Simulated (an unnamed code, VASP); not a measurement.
GaN: VASP beside the unnamed code

Contents of INCAR:

```
  PREC = Accurate
  ENCUT = 520
  EDIFF = 1E-6
  ISMEAR = 0
  SIGMA = 0.05
  LREAL = False
  LASPH = True
  NELM = 100
  ALGO = Normal
  ISIF = 2
  LWAVE = False
  LCHARG = False
  GGA = PE
  NBANDS = 46
```

The input KPOINTS:

```
regular mesh
0
Gamma
  6 6 6
```

Contents of POSCAR:

```
GaN
1.0
    4.3320188542      0.2150989720      0.1756835027
   -0.2150989720     -4.6820697395      0.0788450204
   -0.1756835027      0.0788450204     -4.6378029002
Ga N
4 4
Direct
    0.0134537562      0.0047069497      0.0008760214
    0.5158055344      0.4860399921      0.0114044992
    0.4985932409     -0.0059852847      0.4907374636
    0.0186107520      0.4995465943      0.4870386312
    0.7414900891      0.7243441996      0.7513662333
    0.2423991444      0.2760097648      0.7405464424
    0.2436110288      0.7559274136      0.2686986941
    0.7260364542      0.2594103706      0.2493320148
```

Input for the unnamed code:

```yaml
crystal:
  lattice:
    - [4.3320188542, 0.215098972, 0.1756835027]
    - [-0.215098972, -4.6820697395, 0.0788450204]
    - [-0.1756835027, 0.0788450204, -4.6378029002]
  atoms:
    - { symbol: Ga, position: [0.0134537562, 0.0047069497, 0.0008760214] }
    - { symbol: Ga, position: [0.5158055344, 0.4860399921, 0.0114044992] }
    - { symbol: Ga, position: [0.4985932409, -0.0059852847, 0.4907374636] }
    - { symbol: Ga, position: [0.018610752, 0.4995465943, 0.4870386312] }
    - { symbol: "N", position: [0.7414900891, 0.7243441996, 0.7513662333] }
    - { symbol: "N", position: [0.2423991444, 0.2760097648, 0.7405464424] }
    - { symbol: "N", position: [0.2436110288, 0.7559274136, 0.2686986941] }
    - { symbol: "N", position: [0.7260364542, 0.2594103706, 0.2493320148] }
basis:
  ecutwfc: 420
kpoints:
  mp_grid: { grid: [6, 6, 6] }
hamiltonian:
  xc: pbe
scf:
  occupations: { method: gaussian, width: 0.05 }
output:
  forces: true
  stress: true
  eigenvalues: true
```

Change from the starting cell: all atoms moved at random (sigma 0.06 Å a component), cell strained at random (sigma 0.03).

Alike in both runs: task single point; functional PBE; k mesh 6 × 6 × 6; occupations gaussian, width 0.05 eV; no spin polarisation.

|  | VASP | unnamed code |
| --- | --- | --- |
| version | VASP 6.6.1 | unnamed code |
| potentials or method | VASP PAW PBE potentials, release 64 (Ga_d, N), cutoff 520 eV | scalar-relativistic, plane waves, PAW |
| valence electrons in the cell | 72 | 72 |

The unnamed code gave:

| Item | Value |
| --- | --- |
| gap on the k mesh at the Fermi level (eV) | 0.93 |
| least direct gap on the mesh (eV) | 0.93 |
| pressure (GPa) | 7.5 |
| traceless stress, the component that is largest in VASP (GPa) | -16.42 |
| rms of the force components (eV/Å) | 1.581 |

Problem. What did VASP give for the same quantities?

Solution. gap on the k mesh at the Fermi level (eV): 0.93; least direct gap on the mesh (eV): 0.93; pressure (GPa): 7.4; traceless stress, the component that is largest in VASP (GPa): -16.36; rms of the force components (eV/Å): 1.556.

Atom by atom the forces differ by 0.028 eV/Å (rms over components).

Time and hardware:

- unnamed code: 19 s of wall time on 1 thread of an Intel Xeon 6975P-C (Granite Rapids), started by `dft run input.yaml --threads 1 --pin off --max-ram 2560MiB --backend cpu --events-out ev --progress --plain --runs-dir out`.

Each time is that of a single run on a host shared with other jobs, which can slow it. A time includes anything else that the run computed. The unnamed code was a development build. These times show the scale of the cost.
